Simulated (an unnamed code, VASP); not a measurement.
# One calculation of RbY2S2, two programs

File INCAR:

```
  ALGO = Normal
  EDIFF = 1E-7
  EDIFFG = -0.01
  ENCUT = 500
  GGA = PE
  GGA_COMPAT = False
  IBRION = 2
  ISIF = 3
  ISMEAR = 0
  LASPH = True
  LCHARG = False
  LREAL = False
  LWAVE = False
  NELM = 120
  NELMIN = 4
  NSW = 100
  PREC = Accurate
  SIGMA = 0.1
```

The input KPOINTS:

```
k-points
0
Gamma
  6 6 8
```

File POSCAR:

```
RbY2S2
1.0
    6.5320985578      0.0000000000      0.0000000000
    0.0000000000      6.5320985578      0.0000000000
    0.0000000000      0.0000000000      5.1365707701
Rb Y S
1 2 2
Direct
    0.5000000000      0.5000000000      0.0000000000
    0.5000000000      0.0000000000      0.5000000000
    0.0000000000      0.5000000000      0.5000000000
    0.5000000000      0.0000000000      0.0000000000
    0.0000000000      0.5000000000      0.0000000000
```

Input for the unnamed code:

```yaml
crystal:
  lattice:
    - [6.5320985578, 0.0, 0.0]
    - [0.0, 6.5320985578, 0.0]
    - [0.0, 0.0, 5.1365707701]
  atoms:
    - { symbol: Rb, position: [0.5, 0.5, 0.0] }
    - { symbol: "Y", position: [0.5, 0.0, 0.5] }
    - { symbol: "Y", position: [0.0, 0.5, 0.5] }
    - { symbol: S, position: [0.5, 0.0, 0.0] }
    - { symbol: S, position: [0.0, 0.5, 0.0] }
basis:
  ecutwfc: 420
kpoints:
  mp_grid: { grid: [6, 6, 8] }
hamiltonian:
  xc: pbe
scf:
  occupations: { method: gaussian, width: 0.1 }
output:
  forces: true
  stress: true
  eigenvalues: true
relax:
  adjacent_minimum: "off"
  f_tol: 0.01
  max_steps: 80
  cell: { stress_tol: 0.05 }
```

Alike in both runs: task relaxation of cell and atoms; functional PBE; k mesh 6 × 6 × 8; occupations gaussian, width 0.1 eV; no spin polarisation.

|  | VASP | unnamed code |
| --- | --- | --- |
| version | VASP 6.6.1 | unnamed code |
| potentials or method | VASP PAW PBE potentials, release 64 (Rb_sv, Y_sv, S) | scalar-relativistic, plane waves, PAW |
| plane-wave cutoff (eV) | 500 | 420 |
| valence electrons in the cell | 43 | 43 |

VASP gave:

- gap on the k mesh at the Fermi level, each at its own relaxed structure (eV): none
- relaxed volume (Å³/atom): 43.80
- relaxed length of the cell vector where the two differ most in proportion (Å): 5.133

Which values does the unnamed code return?

gap on the k mesh at the Fermi level, each at its own relaxed structure (eV): none; relaxed volume (Å³/atom): 43.83; relaxed length of the cell vector where the two differ most in proportion (Å): 5.134.

A gap of «none» marks a metal or a gap that the smearing closes.

Run times:

|  | unnamed code | VASP |
| --- | --- | --- |
| wall time | 64 s | not given |
| run on | 1 thread | 1 core |
| processor | Arm Neoverse V1 | virtual AMD Turin |
| launch command | `dft run input.yaml --threads 1 --pin off --max-ram 2560MiB --backend cpu --events-out ev --progress --plain --runs-dir out` | `mpirun -np 1 vasp_std > vasp.out` |

Each time is that of a single run on a shared host, so it is rough. The unnamed code's time covers its whole relaxation, of 4 steps. The unnamed code was a development build.
